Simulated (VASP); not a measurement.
Input of a VASP 6.6.1 run:

INCAR

```
SYSTEM = Ge3N4
  PREC = Accurate
  ENCUT = 520
  EDIFF = 1E-7
  ISMEAR = -1
  SIGMA = 0.02
  LREAL = .FALSE.
  LASPH = .TRUE.
  NELM = 120
  ALGO = Normal
  ISIF = 2
  LWAVE = .FALSE.
  LCHARG = .FALSE.
  GGA = PE
  IBRION = 2
  NSW = 80
  EDIFFG = -0.02
  GGA_COMPAT = .FALSE.
  NELMIN = 4
  KPAR = 4
```

The input KPOINTS:

```
Automatic mesh
0
G
  6 6 6
  0 0 0
```

Contents of POSCAR:

```
Ge3N4
1.0
    0.0000000000      4.1266662739      4.1266662739
    4.1266662739      0.0000000000      4.1266662739
    4.1266662739      4.1266662739      0.0000000000
Ge N
6 8
Direct
    0.1250000000      0.1250000000      0.1250000000
    0.6250000000      0.1250000000      0.1250000000
    0.1250000000      0.1250000000      0.6250000000
    0.1250000000      0.6250000000      0.1250000000
    0.5000000000      0.5000000000      0.5000000000
    0.7500000000      0.7500000000      0.7500000000
    0.8832000000      0.8832000000      0.8832000000
    0.8996000000      0.3668000000      0.3668000000
    0.8832000000      0.8832000000      0.3504000000
    0.3668000000      0.8996000000      0.3668000000
    0.3504000000      0.8832000000      0.8832000000
    0.3668000000      0.3668000000      0.3668000000
    0.8832000000      0.3504000000      0.8832000000
    0.3668000000      0.3668000000      0.8996000000
```

Potentials or basis: VASP PAW PBE potentials, release 64 (Ge_d, N).

Run with:

```bash
$ cat potpaw_PBE.64/Ge_d/POTCAR potpaw_PBE.64/N/POTCAR > POTCAR
$ mpirun -np 4 vasp_std > vasp.out
```

Task: What does it give for the band gap on the k mesh?

Result: 2.17 eV.

Task: Estimate the energy gained by relaxing.

Result: 0.1 meV/atom.

Forces in eV/Å, atoms in the order of the input:
```
Ge   0.000  0.000  0.000
Ge   0.000  0.000  0.000
Ge   0.000  0.000  0.000
Ge   0.000  0.000  0.000
Ge   0.000  0.000  0.000
Ge   0.000  0.000  0.000
N    0.001  0.001  0.001
N   -0.001  0.001  0.001
N   -0.001 -0.001  0.001
N    0.001 -0.001  0.001
N    0.001 -0.001 -0.001
N   -0.001 -0.001 -0.001
N   -0.001  0.001 -0.001
N    0.001  0.001 -0.001
```

A k mesh can miss the band edges.

A run of the PBE relaxation behind this (14 atoms in its input) took 3.9 min of wall time on 4 MPI ranks of Intel Xeon Platinum 8259CL (Skylake/Cascade Lake). The host was shared with other jobs, which can slow a run.
